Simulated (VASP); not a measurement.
# GdN (Fm-3m) in VASP: single point with PBEsol+U

Aim: the single point of GdN with PBEsol+U.

Everything below comes from runs of VASP 6.6.1. Logs are shortened: lines on timing, memory, paths and dates and some standing lists are left out, and cuts for length are marked.

### 1 The cell of the first run

It takes space group Fm-3m (No. 225, cubic). Conventional cell: a = 4.999 Å, b = 4.999 Å, c = 4.999 Å, α = 90.00°, β = 90.00°, γ = 90.00°. Within 3.3 Å of Gd (site symmetry m-3m) lie 6 N at 2.50 Å. Within 3.3 Å of N (site symmetry m-3m) lie 6 Gd at 2.50 Å.

### 2 Single point, PBEsol+U

Input file INCAR:

```
PREC     = Accurate       # precision mode
ENCUT    = 600            # plane-wave cutoff, eV
EDIFF    = 1E-6           # SCF threshold, eV
ISMEAR   = 0              # smearing method
SIGMA    = 0.05           # smearing width, eV
LREAL    = False          # projectors in reciprocal space
LASPH    = True           # aspherical terms in the spheres
NELM     = 200            # most SCF steps
ALGO     = Normal         # electronic algorithm
ISIF     = 2              # what is computed and relaxed
LWAVE    = False          # write WAVECAR
LCHARG   = False          # write CHGCAR
LMAXMIX  = 6              # l up to which the mixer works
LDAU     = True           # DFT+U
LDAUTYPE = 1            
LDAUL    = 3 -1           # shell
LDAUU    = 5 0            # U, eV
LDAUJ    = 0.9 0        
LDAUPRINT= 1            
GGA      = PS             # functional
NBANDS   = 18             # bands
GGA_COMPAT= False
```

Input file KPOINTS:

```
Automatic mesh
0
Gamma
  7 7 7
```

Input file POSCAR:

```
GdN
1.0
    0.0000000000      2.4994985700      2.4994985700
    2.4994985700      0.0000000000      2.4994985700
    2.4994985700      2.4994985700      0.0000000000
Gd N
1 1
Direct
    0.5000000000      0.5000000000      0.5000000000
    0.0000000000      0.0000000000      0.0000000000
```

Potentials or basis: VASP PAW PBE potentials, release 64 (Gd, N).

The run is started by

```sh
$ cat potpaw_PBE.64/Gd/POTCAR potpaw_PBE.64/N/POTCAR > POTCAR
$ mpirun -np 1 vasp_std > vasp.out
```

OUTCAR:

```text
PREC = Accurate
   ENCUT = 600
   EDIFF = 1E-6
   ISMEAR = 0
   LREAL = False
   LASPH = True
   NELM = 200
   ISIF = 2
   GGA = PS

 ion  position               nearest neighbor table
   1  0.500  0.500  0.500-   2 2.50   2 2.50   2 2.50   2 2.50   2 2.50   2 2.50
   2  0.000  0.000  0.000-   1 2.50   1 2.50   1 2.50   1 2.50   1 2.50   1 2.50

  LATTYP: Found a face centered cubic cell.
 ALAT       =     4.9989971400

  Lattice vectors:

 A1 = (   0.0000000000,   2.4994985700,   2.4994985700)
 A2 = (   2.4994985700,   0.0000000000,   2.4994985700)
 A3 = (   2.4994985700,   2.4994985700,   0.0000000000)

Analysis of symmetry for initial positions (statically):
=====================================================================
 Subroutine PRICEL returns:
 Original cell was already a primitive cell.

 Routine SETGRP: Setting up the symmetry group for a
 face centered cubic supercell.

 Subroutine GETGRP returns: Found 48 space group operations
 (whereof 48 operations were pure point group operations)
 out of a pool of 48 trial point group operations.

The static configuration has the point symmetry O_h .

Analysis of symmetry for dynamics (positions and initial velocities):
=====================================================================
 Subroutine PRICEL returns:
 Original cell was already a primitive cell.

 Routine SETGRP: Setting up the symmetry group for a
 face centered cubic supercell.

 Subroutine GETGRP returns: Found 48 space group operations
 (whereof 48 operations were pure point group operations)
 out of a pool of 48 trial point group operations.

The dynamic configuration has the point symmetry O_h .

 Subroutine INISYM returns: Found 48 space group operations
 (whereof 48 operations are pure point group operations),
 and found     1 'primitive' translations

----------------------------------------------------------------------------------------

                                     Primitive cell

  volume of cell :      31.2312

  direct lattice vectors                    reciprocal lattice vectors
     0.000000000  2.499498570  2.499498570    -0.200040122  0.200040122  0.200040122
     2.499498570  0.000000000  2.499498570     0.200040122 -0.200040122  0.200040122
     2.499498570  2.499498570  0.000000000     0.200040122  0.200040122 -0.200040122

  length of vectors
     3.534824777  3.534824777  3.534824777     0.346479656  0.346479656  0.346479656

  position of ions in fractional coordinates (direct lattice)
     0.500000000  0.500000000  0.500000000
     0.000000000  0.000000000  0.000000000

  ion indices of the primitive-cell ions
   primitive index   ion index
                 1           1
                 2           2

----------------------------------------------------------------------------------------

 KPOINTS: Automatic mesh

Automatic generation of k-mesh.
[... 77 lines left out ...]
   EFERMI_NEDOS =   21; number of points for ismear=-14 and -15
   IALGO  =     38    algorithm
   IMIX   =      4    mixing-type and parameters
     AMIX     =   0.40;   BMIX     =  1.00
     AMIX_MAG =   1.60;   BMIX_MAG =  1.00
  volume/ion in A,a.u.               =      15.62       105.38
  Fermi-wavevector in a.u.,A,eV,Ry     =   1.478386  2.793745 29.737242  2.185626
  Thomas-Fermi vector in A             =   2.592674
   LORBIT       =      0    0 simple, 1 ext, 2 COOP (PROOUT), +10 PAW based schemes
 LDA+U is selected, type is set to LDAUTYPE =  1
   angular momentum for each species LDAUL =     3   -1
   U (eV)           for each species LDAUU =   5.0  0.0
   J (eV)           for each species LDAUJ =   0.9  0.0
   GGA     = PS    functional components
   LHFCALC =     F    Hartree Fock is set to
   AEXX    =    0.0000 exact exchange contribution
   IVDW    =     0    specifies the selected vdW correction
   LEPSILON=     F    determine dielectric tensor
   LRPA    =     F    only Hartree local field effects (RPA)
 non-spin polarized calculation
 Gauss-broadening in eV      SIGMA  =   0.05
  energy-cutoff  :      600.00
  volume of cell :       31.23
 maximum number of plane-waves:      1051
   NGX = 15   NGY = 15   NGZ = 15

atom =   1  type =  1  l = 3

 onsite density matrix

spin component  1

  0.4889  0.0000 -0.3840 -0.0000  0.0000  0.0000  0.0000
  0.0000  0.0023  0.0000 -0.0000  0.0000  0.0000 -0.0000
 -0.3840  0.0000  0.6873 -0.0000  0.0000  0.0000 -0.0000
 -0.0000 -0.0000 -0.0000  0.1915 -0.0000 -0.0000 -0.0000
  0.0000  0.0000  0.0000 -0.0000  0.6873  0.0000  0.3840
  0.0000  0.0000  0.0000 -0.0000  0.0000  0.9848  0.0000
  0.0000 -0.0000 -0.0000 -0.0000  0.3840  0.0000  0.4889

spin component  2

  0.4889  0.0000 -0.3840 -0.0000  0.0000  0.0000  0.0000
  0.0000  0.0023  0.0000 -0.0000  0.0000  0.0000 -0.0000
 -0.3840  0.0000  0.6873 -0.0000  0.0000  0.0000 -0.0000
 -0.0000 -0.0000 -0.0000  0.1915 -0.0000 -0.0000 -0.0000
  0.0000  0.0000  0.0000 -0.0000  0.6873  0.0000  0.3840
  0.0000  0.0000  0.0000 -0.0000  0.0000  0.9848  0.0000
  0.0000 -0.0000 -0.0000 -0.0000  0.3840  0.0000  0.4889

 occupancies and eigenvectors

  o =  0.0023  v =  0.0000 -1.0000  0.0000  0.0000  0.0000  0.0000 -0.0000  0.0000  0.0000  0.0000  0.0000  0.0000  0.0000  0.0000      0.0000  0.0000  0.0000  0.0000  0.0000  0.0000  0.0000  0.0000  0.0000  0.0000  0.0000  0.0000  0.0000  0.0000
  o =  0.0023  v =  0.0000  0.0000  0.0000  0.0000  0.0000  0.0000  0.0000  0.0000 -1.0000  0.0000  0.0000  0.0000  0.0000 -0.0000      0.0000  0.0000  0.0000  0.0000  0.0000  0.0000  0.0000  0.0000  0.0000  0.0000  0.0000  0.0000  0.0000  0.0000
  o =  0.1915  v =  0.0000  0.0000  0.0000  0.0000  0.0000  0.0000  0.0000 -0.0020  0.0000 -0.0016 -0.0003  0.6124  0.0000 -0.7906      0.0000  0.0000  0.0000  0.0000  0.0000  0.0000  0.0000  0.0000  0.0000  0.0000  0.0000  0.0000  0.0000  0.0000
  o =  0.1915  v = -0.0020  0.0000 -0.0016 -0.0003  0.6124  0.0000 -0.7906  0.0000  0.0000  0.0000  0.0000  0.0000  0.0000  0.0000      0.0000  0.0000  0.0000  0.0000  0.0000  0.0000  0.0000  0.0000  0.0000  0.0000  0.0000  0.0000  0.0000  0.0000
  o =  0.1915  v =  0.7906  0.0000  0.6124  0.0000  0.0016 -0.0000 -0.0020  0.0000  0.0000  0.0000  0.0000  0.0000  0.0000  0.0000      0.0000  0.0000  0.0000  0.0000  0.0000  0.0000  0.0000  0.0000  0.0000  0.0000  0.0000  0.0000  0.0000  0.0000
  o =  0.1915  v =  0.0000  0.0000  0.0000  0.0000  0.0000  0.0000  0.0000  0.7906  0.0000  0.6124  0.0000  0.0016 -0.0000 -0.0020      0.0000  0.0000  0.0000  0.0000  0.0000  0.0000  0.0000  0.0000  0.0000  0.0000  0.0000  0.0000  0.0000  0.0000
  o =  0.1915  v =  0.0000 -0.0000  0.0000 -1.0000 -0.0002 -0.0000  0.0003  0.0000  0.0000  0.0000  0.0000  0.0000  0.0000  0.0000      0.0000  0.0000  0.0000  0.0000  0.0000  0.0000  0.0000  0.0000  0.0000  0.0000  0.0000  0.0000  0.0000  0.0000
  o =  0.1915  v =  0.0000  0.0000  0.0000  0.0000  0.0000  0.0000  0.0000  0.0000 -0.0000  0.0000 -1.0000 -0.0002 -0.0000  0.0003      0.0000  0.0000  0.0000  0.0000  0.0000  0.0000  0.0000  0.0000  0.0000  0.0000  0.0000  0.0000  0.0000  0.0000
  o =  0.9848  v = -0.0016 -0.0000  0.0020  0.0000  0.7906  0.0002  0.6124  0.0000  0.0000  0.0000  0.0000  0.0000  0.0000  0.0000      0.0000  0.0000  0.0000  0.0000  0.0000  0.0000  0.0000  0.0000  0.0000  0.0000  0.0000  0.0000  0.0000  0.0000
  o =  0.9848  v =  0.0000  0.0000  0.0000  0.0000  0.0000  0.0000  0.0000 -0.0016 -0.0000  0.0020  0.0000  0.7906  0.0002  0.6124      0.0000  0.0000  0.0000  0.0000  0.0000  0.0000  0.0000  0.0000  0.0000  0.0000  0.0000  0.0000  0.0000  0.0000
  o =  0.9848  v =  0.0000  0.0000  0.0000  0.0000  0.0000  0.0000  0.0000  0.6124 -0.0000 -0.7906 -0.0000  0.0020 -0.0000  0.0016      0.0000  0.0000  0.0000  0.0000  0.0000  0.0000  0.0000  0.0000  0.0000  0.0000  0.0000  0.0000  0.0000  0.0000
  o =  0.9848  v =  0.6124 -0.0000 -0.7906 -0.0000  0.0020 -0.0000  0.0016  0.0000  0.0000  0.0000  0.0000  0.0000  0.0000  0.0000      0.0000  0.0000  0.0000  0.0000  0.0000  0.0000  0.0000  0.0000  0.0000  0.0000  0.0000  0.0000  0.0000  0.0000
  o =  0.9848  v =  0.0000  0.0000  0.0000  0.0000  0.0000  0.0000  0.0000 -0.0000 -0.0000  0.0000  0.0000  0.0002 -1.0000  0.0001      0.0000  0.0000  0.0000  0.0000  0.0000  0.0000  0.0000  0.0000  0.0000  0.0000  0.0000  0.0000  0.0000  0.0000
  o =  0.9848  v = -0.0000 -0.0000  0.0000  0.0000  0.0002 -1.0000  0.0001  0.0000  0.0000  0.0000  0.0000  0.0000  0.0000  0.0000      0.0000  0.0000  0.0000  0.0000  0.0000  0.0000  0.0000  0.0000  0.0000  0.0000  0.0000  0.0000  0.0000  0.0000

 number of electron      22.9999991 magnetization

 Free energy of the ion-electron system (eV)
  ---------------------------------------------------
  ext. energy  EPLUGINS =         0.00000000
  ---------------------------------------------------
  free energy    TOTEN  =       -14.38278672 eV

  energy without entropy =      -14.35574913  energy(sigma->0) =      -14.36926792

 E-fermi :   3.9746     XC(G=0): -11.8015

 val. band max:        3.9730185671   @ k =  -0.2857   0.4286   0.1429
 cond. band min:       3.9756758383   @ k =  -0.2857   0.4286   0.1429
 fundamental gap:      0.0026572712
 Fermi energy:         3.9745767263

 k-point     1 :       0.0000    0.0000    0.0000
  band No.  band energies     occupation
      1     -38.5201      2.00000
      2     -15.8952      2.00000
      3     -15.8952      2.00000
      4     -15.8952      2.00000
      5      -9.4171      2.00000
      6       0.5632      2.00000
[... 397 lines left out ...]
      5      -8.4820      2.00000
      6       0.1109      2.00000
[... 10 lines left out ...]
     17       8.3317      0.00000
     18      11.0556      0.00000

------------------------ aborting loop because EDIFF is reached ----------------------------------------

  FORCE on cell =-STRESS in cart. coord.  units (eV):
  Direction    XX          YY          ZZ          XY          YZ          ZX
  --------------------------------------------------------------------------------------
  -------------------------------------------------------------------------------------
  Total       -2.0679836     -2.0679836     -2.0679836      0.0000000      0.0000000      0.0000000
  in kB     -106.0886710   -106.0886710   -106.0886710      0.0000000      0.0000000      0.0000000
  external PRESSURE =    -106.0886710 kB  Pullay stress =       0.0000000 kB

 VOLUME and BASIS-vectors are now :
 -----------------------------------------------------------------------------
  energy-cutoff  :      600.00
  volume of cell :       31.23
      direct lattice vectors                 reciprocal lattice vectors
     0.000000000  2.499498570  2.499498570    -0.200040122  0.200040122  0.200040122
     2.499498570  0.000000000  2.499498570     0.200040122 -0.200040122  0.200040122
     2.499498570  2.499498570  0.000000000     0.200040122  0.200040122 -0.200040122

 POSITION                                       TOTAL-FORCE (eV/Angst)
 -----------------------------------------------------------------------------------
      2.49950      2.49950      2.49950         0.000000      0.000000      0.000000
      0.00000      0.00000      0.00000        -0.000000     -0.000000     -0.000000
 -----------------------------------------------------------------------------------
    total drift:                                0.000000      0.000000      0.000000

  FREE ENERGIE OF THE ION-ELECTRON SYSTEM (eV)
  ---------------------------------------------------
  free  energy   TOTEN  =       -14.3827867165 eV

  energy  without entropy=      -14.3557491308  energy(sigma->0) =      -14.36926792
```

Wall time 51 s (1 thread of Intel Xeon 8481C, shared host); peak memory 0.18 GiB.

What came out:

```
Free energy            : -14.3828 eV
Pressure               : -10.6 GPa
Band gap on the k mesh : zero (an odd number of electrons rules out a gap without spin polarisation)
```

Levels at points of the mesh, in eV from the Fermi level:
| k point | band 8 | band 9 | band 10 | band 11 | band 12 | band 13 | band 14 | band 15 |
| --- | --- | --- | --- | --- | --- | --- | --- | --- |
| (0.00, 0.00, 0.00) | -3.41 | -1.55 | -1.55 | -1.55 | 1.09 | 1.09 | 1.09 | 1.35 |

Eigenvalues of the final occupation matrices:
```
    site  spin  trace                         eigenvalues
site 1 f     1   3.53  0.00 0.19 0.19 0.19 0.98 0.98 0.98
site 1 f     2   3.53  0.00 0.19 0.19 0.19 0.98 0.98 0.98
```

Caveat: the cell stands under tension; the PAW data sets were made with another functional, which shifts forces and pressure a little; spin-orbit coupling is left out, which moves the levels of the heavy elements; an odd number of electrons without spin polarisation forces a metal; a magnetic or distorted state may lie lower; the run has no spin polarisation; U without spin polarisation on a metal has little footing.
